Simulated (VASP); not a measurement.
# Hf (P6/mmm) in VASP: a series of runs

Runs on Hf. Level: PBE. Tasks: single point.

All numbers are computed with VASP 6.6.1; they aren't measurements. Logs are shortened: lines on timing, memory, paths and dates and some standing lists are left out, and cuts for length are marked.

## 1. The cell of the first run

The structure is hexagonal, space group P6/mmm (No. 191). The conventional cell has a = 3.002 Å, b = 3.002 Å, c = 3.017 Å, α = 90.00°, β = 90.00°, γ = 120.00°. Within 4.0 Å of Hf (site symmetry 6/mmm) lie 8 Hf at 3.00 to 3.02 Å.

The cell was built from a structure type or drawn by symmetry, and may not be a known phase.

## 2. Single point, PBE

Contents of INCAR:

```
ALGO = Fast ; EDIFF = 1E-6
ENCUT = 520 ; GGA = PE
ISIF = 2 ; ISMEAR = 0
LASPH = T ; LCHARG = F
LREAL = F ; LWAVE = F
NBANDS = 17 ; NELM = 80
PREC = Accurate ; SIGMA = 0.1
```

Contents of KPOINTS:

```
k-points
0
Gamma
  6 6 4
```

Contents of POSCAR:

```
Hf
1.0
    3.0024178171      0.0000000000      0.0000000000
   -1.5012089085      2.6001701024      0.0000000000
    0.0000000000      0.0000000000      6.0339294830
Hf
2
Direct
    0.0000000000      0.0000000000      0.7499936443
    0.0000000000      0.0000000000      0.2500063557
```

Potentials or basis: VASP PAW PBE potentials, release 64 (Hf_pv).

The run is started by

```bash
$ cat potpaw_PBE.64/Hf_pv/POTCAR > POTCAR
$ mpirun -np 1 vasp_std > vasp.out
```

OUTCAR:

```text
EDIFF = 1E-6
   ENCUT = 520
   GGA = PE
   ISIF = 2
   ISMEAR = 0
   LASPH = T
   LREAL = F
   NELM = 80
   PREC = Accurate

 ion  position               nearest neighbor table
   1  0.000  0.000  0.750-   2 3.02   2 3.02
   2  0.000  0.000  0.250-   1 3.02   1 3.02

  LATTYP: Found a hexagonal cell.
 ALAT       =     3.0024178171
 C/A-ratio  =     2.0096901399

  Lattice vectors:

 A1 = (   3.0024178171,   0.0000000000,   0.0000000000)
 A2 = (  -1.5012089085,   2.6001701024,   0.0000000000)
 A3 = (   0.0000000000,   0.0000000000,   6.0339294830)

Analysis of symmetry for initial positions (statically):
=====================================================================
 Subroutine PRICEL returns:
 Original cell was already a primitive cell.

 Routine SETGRP: Setting up the symmetry group for a
 hexagonal supercell.

 Subroutine GETGRP returns: Found 24 space group operations
 (whereof 24 operations were pure point group operations)
 out of a pool of 24 trial point group operations.

The static configuration has the point symmetry D_6h.

Analysis of symmetry for dynamics (positions and initial velocities):
=====================================================================
 Subroutine PRICEL returns:
 Original cell was already a primitive cell.

 Routine SETGRP: Setting up the symmetry group for a
 hexagonal supercell.

 Subroutine GETGRP returns: Found 24 space group operations
 (whereof 24 operations were pure point group operations)
 out of a pool of 24 trial point group operations.

The dynamic configuration has the point symmetry D_6h.

 Subroutine INISYM returns: Found 24 space group operations
 (whereof 24 operations are pure point group operations),
 and found     1 'primitive' translations

----------------------------------------------------------------------------------------

                                     Primitive cell

  volume of cell :      47.1057

  direct lattice vectors                    reciprocal lattice vectors
     3.002417817  0.000000000  0.000000000     0.333064903  0.192295112  0.000000000
    -1.501208908  2.600170102  0.000000000     0.000000000  0.384590223  0.000000000
     0.000000000  0.000000000  6.033929483     0.000000000  0.000000000  0.165729481

  length of vectors
     3.002417817  3.002417817  6.033929483     0.384590223  0.384590223  0.165729481

  position of ions in fractional coordinates (direct lattice)
     0.000000000  0.000000000  0.749993644
     0.000000000  0.000000000  0.250006356

  ion indices of the primitive-cell ions
   primitive index   ion index
                 1           1
                 2           2

----------------------------------------------------------------------------------------

 KPOINTS: k-points

Automatic generation of k-mesh.
 Grid dimensions read from file:
 generate k-points for:    6    6    4

 Generating k-lattice:

  Cartesian coordinates                     Fractional coordinates (reciprocal lattice)
     0.055510817  0.032049185  0.000000000     0.166666667 -0.000000000  0.000000000
     0.000000000  0.064098371  0.000000000     0.000000000  0.166666667  0.000000000
     0.000000000  0.000000000  0.041432370     0.000000000  0.000000000  0.250000000

  Length of vectors
     0.064098371  0.064098371  0.041432370

  Shift w.r.t. Gamma in fractional coordinates (k-lattice)
     0.000000000  0.000000000  0.000000000

 Subroutine IBZKPT returns following result:
 ===========================================

 Found     21 irreducible k-points:

 Following reciprocal coordinates:
            Coordinates               Weight
  0.000000  0.000000  0.000000      1.000000
  0.166667  0.000000  0.000000      6.000000
  0.333333  0.000000  0.000000      6.000000
  0.500000  0.000000  0.000000      3.000000
  0.166667  0.166667  0.000000      6.000000
  0.333333  0.166667  0.000000     12.000000
[... 13 lines left out ...]
  0.333333  0.166667  0.500000     12.000000
  0.333333  0.333333  0.500000      2.000000
   k-points           NKPTS =     21   k-points in BZ     NKDIM =     21   number of bands    NBANDS=     17
   number of dos      NEDOS =    301   number of ions     NIONS =      2
   total plane-waves  NPLWV =  27648
   dimension x,y,z NGX =    24 NGY =   24 NGZ =   48
   dimension x,y,z NGXF=    48 NGYF=   48 NGZF=   96
   ions per type =               2
   NGX,Y,Z   is equivalent  to a cutoff of  13.29, 13.29, 13.22 a.u.
   NGXF,Y,Z  is equivalent  to a cutoff of  26.58, 26.58, 26.45 a.u.
 SYSTEM =  unknown system
   PREC   = accura    normal or accurate (medium, high low for compatibility)
   ISTART =      0    job   : 0-new  1-cont  2-samecut
   ICHARG =      2    charge: 1-file 2-atom 10-const
   ISPIN  =      1    spin polarized calculation?
   LNONCOLLINEAR =      F non collinear calculations
   LSORBIT =      F    spin-orbit coupling
   LASPH  =      T    aspherical Exc in radial PAW
   ENCUT  =  520.0 eV  38.22 Ry    6.18 a.u.   5.58  5.58 11.22*2*pi/ulx,y,z
   NELM   =     80;   NELMIN=  2; NELMDL= -5     # of ELM steps
   EDIFF  = 0.1E-05   stopping-criterion for ELM
   LREAL  =      F    real-space projection
   EDIFFG = 0.1E-04   stopping-criterion for IOM
   NSW    =      0    number of steps for IOM
   IBRION =     -1    ionic relax: 0-MD 1-quasi-New 2-CG
   NFREE  =      0    steps in history (QN), initial steepest desc. (CG)
   ISIF   =      2    stress and relaxation
   ISYM   =      2    0-nonsym 1-usesym 2-fastsym
   POTIM  = 0.5000    time-step for ionic-motion
   TEBEG  =    0.0;   TEEND  =   0.0 temperature during run
   PSTRESS=    0.0 pullay stress
   NELECT =      20.0000    total number of electrons
   NUPDOWN=      -1.0000    fix difference up-down
   EMIN   =  10.00;   EMAX   =-10.00  energy-range for DOS
   EFERMI =   0.00;   METHOD = LEGACY
   ISMEAR =     0;   SIGMA  =   0.10  broadening in eV -4-tet -1-fermi 0-gaus
   EFERMI_NEDOS =   21; number of points for ismear=-14 and -15
   IALGO  =     68    algorithm
   IMIX   =      4    mixing-type and parameters
     AMIX     =   0.40;   BMIX     =  1.00
     AMIX_MAG =   1.60;   BMIX_MAG =  1.00
  volume/ion in A,a.u.               =      23.55       158.94
  Fermi-wavevector in a.u.,A,eV,Ry     =   1.230440  2.325195 20.598985  1.513983
  Thomas-Fermi vector in A             =   2.365289
   LORBIT       =      0    0 simple, 1 ext, 2 COOP (PROOUT), +10 PAW based schemes
   GGA     = PE    functional components
   LHFCALC =     F    Hartree Fock is set to
   AEXX    =    0.0000 exact exchange contribution
   IVDW    =     0    specifies the selected vdW correction
   LEPSILON=     F    determine dielectric tensor
   LRPA    =     F    only Hartree local field effects (RPA)
 non-spin polarized calculation
 RMM-DIIS sequential band-by-band and
 Gauss-broadening in eV      SIGMA  =   0.10
  energy-cutoff  :      520.00
  volume of cell :       47.11
 maximum number of plane-waves:      1294
 NGX is ok and might be reduce to    24
   NGX = 11   NGY = 11   NGZ = 23

 number of electron      19.9999997 magnetization

 Free energy of the ion-electron system (eV)
  ---------------------------------------------------
  ext. energy  EPLUGINS =         0.00000000
  ---------------------------------------------------
  free energy    TOTEN  =       -18.89134187 eV

  energy without entropy =      -18.88174785  energy(sigma->0) =      -18.88654486

 E-fermi :   4.0740     XC(G=0): -10.9970

 val. band max:        4.0714796103   @ k =   0.5000   0.0000   0.2500
 cond. band min:       4.1600741025   @ k =   0.1667   0.1667   0.2500
 fundamental gap:      0.0885944922
 Fermi energy:         4.0739940009

 k-point     1 :       0.0000    0.0000    0.0000
  band No.  band energies     occupation
      1     -26.6338      2.00000
      2     -25.9483      2.00000
      3     -25.6865      2.00000
      4     -25.6865      2.00000
      5     -25.6322      2.00000
      6     -25.6322      2.00000
[... 9 lines left out ...]
     16       8.2186      0.00000
     17      10.7225      0.00000

 k-point     2 :       0.1667    0.0000    0.0000
  band No.  band energies     occupation
      1     -26.5901      2.00000
      2     -25.9526      2.00000
      3     -25.9180      2.00000
      4     -25.8871      2.00000
      5     -25.7462      2.00000
      6     -25.6901      2.00000
[... 9 lines left out ...]
     16       8.7560      0.00000
     17       9.1543      0.00000

 k-point     3 :       0.3333    0.0000    0.0000
  band No.  band energies     occupation
      1     -26.5016      2.00000
      2     -26.4542      2.00000
      3     -26.3697      2.00000
      4     -25.8634      2.00000
      5     -25.8568      2.00000
      6     -25.8038      2.00000
[... 9 lines left out ...]
     16       9.4002      0.00000
     17       9.9962      0.00000

 k-point     4 :       0.5000    0.0000    0.0000
  band No.  band energies     occupation
      1     -26.6916      2.00000
      2     -26.5991      2.00000
      3     -26.4568      2.00000
      4     -25.9210      2.00000
      5     -25.8597      2.00000
      6     -25.8259      2.00000
[... 9 lines left out ...]
     16       9.8466      0.00000
     17      11.7393      0.00000
[... 283 lines left out ...]
      1     -26.2503      2.00000
      2     -26.2503      2.00000
      3     -26.2012      2.00000
      4     -26.2011      2.00000
      5     -25.8563      2.00000
      6     -25.8563      2.00000
[... 9 lines left out ...]
     16       7.9983      0.00000
     17       9.3419      0.00000

 k-point    20 :       0.3333    0.1667    0.5000
  band No.  band energies     occupation
      1     -26.5241      2.00000
      2     -26.5241      2.00000
      3     -26.1493      2.00000
      4     -26.1491      2.00000
      5     -26.0256      2.00000
      6     -26.0256      2.00000
[... 9 lines left out ...]
     16       7.1052      0.00000
     17      12.5879      0.00000

 k-point    21 :       0.3333    0.3333    0.5000
  band No.  band energies     occupation
      1     -26.3538      2.00000
      2     -26.3538      2.00000
      3     -26.3538      2.00000
      4     -26.3538      2.00000
      5     -26.1302      2.00000
      6     -26.1300      2.00000
[... 9 lines left out ...]
     16       6.1288      0.00000
     17      11.7355      0.00000

------------------------ aborting loop because EDIFF is reached ----------------------------------------

  FORCE on cell =-STRESS in cart. coord.  units (eV):
  Direction    XX          YY          ZZ          XY          YZ          ZX
  --------------------------------------------------------------------------------------
  -------------------------------------------------------------------------------------
  Total       -0.0632887     -0.0632887     -0.0494426     -0.0000000     -0.0000000     -0.0000000
  in kB       -2.1526005     -2.1526005     -1.6816638     -0.0000000     -0.0000000     -0.0000000
  external PRESSURE =      -1.9956216 kB  Pullay stress =       0.0000000 kB

 VOLUME and BASIS-vectors are now :
 -----------------------------------------------------------------------------
  energy-cutoff  :      520.00
  volume of cell :       47.11
      direct lattice vectors                 reciprocal lattice vectors
     3.002417817  0.000000000  0.000000000     0.333064903  0.192295112  0.000000000
    -1.501208908  2.600170102  0.000000000     0.000000000  0.384590223  0.000000000
     0.000000000  0.000000000  6.033929483     0.000000000  0.000000000  0.165729481

 POSITION                                       TOTAL-FORCE (eV/Angst)
 -----------------------------------------------------------------------------------
      0.00000      0.00000      4.52541        -0.000000     -0.000000      0.000596
      0.00000      0.00000      1.50852         0.000000      0.000000     -0.000596
 -----------------------------------------------------------------------------------
    total drift:                                0.000000      0.000000      0.000000

  FREE ENERGIE OF THE ION-ELECTRON SYSTEM (eV)
  ---------------------------------------------------
  free  energy   TOTEN  =       -18.8913418696 eV

  energy  without entropy=      -18.8817478533  energy(sigma->0) =      -18.88654486
```

It took 7.4 s on 1 thread of Intel Xeon 6975P-C (Granite Rapids), shared host; peak memory 0.16 GiB.

Results:

| Property | Result |
| --- | --- |
| Free energy | -18.8913 eV |
| Pressure | -0.2 GPa |
| Band gap on the k mesh | zero (bands 10 and 11 overlap by 0.51 eV) |

Levels at points of the mesh, in eV from the Fermi level:
```csv
k point,band 7,band 8,band 9,band 10,band 11,band 12,band 13,band 14
"(0.00, 0.00, 0.00)",-6.64,-3.71,-1.39,-0.46,1.84,1.84,2.43,2.43
"(0.50, 0.00, 0.00)",-3.12,-2.55,-1.58,-0.52,0.99,2.60,2.69,5.03
"(0.00, 0.00, 0.50)",-5.37,-5.37,-0.56,-0.56,2.12,2.12,2.12,2.12
"(0.50, 0.00, 0.50)",-2.33,-2.33,-1.32,-1.32,1.56,1.56,3.90,3.90
```

Caveat: the k points lie up to 0.40 Å⁻¹ apart, too coarse for converged energies and pressures of a metal; spin-orbit coupling is left out, which moves the levels of the heavy elements.

[end of part 1 of 2]
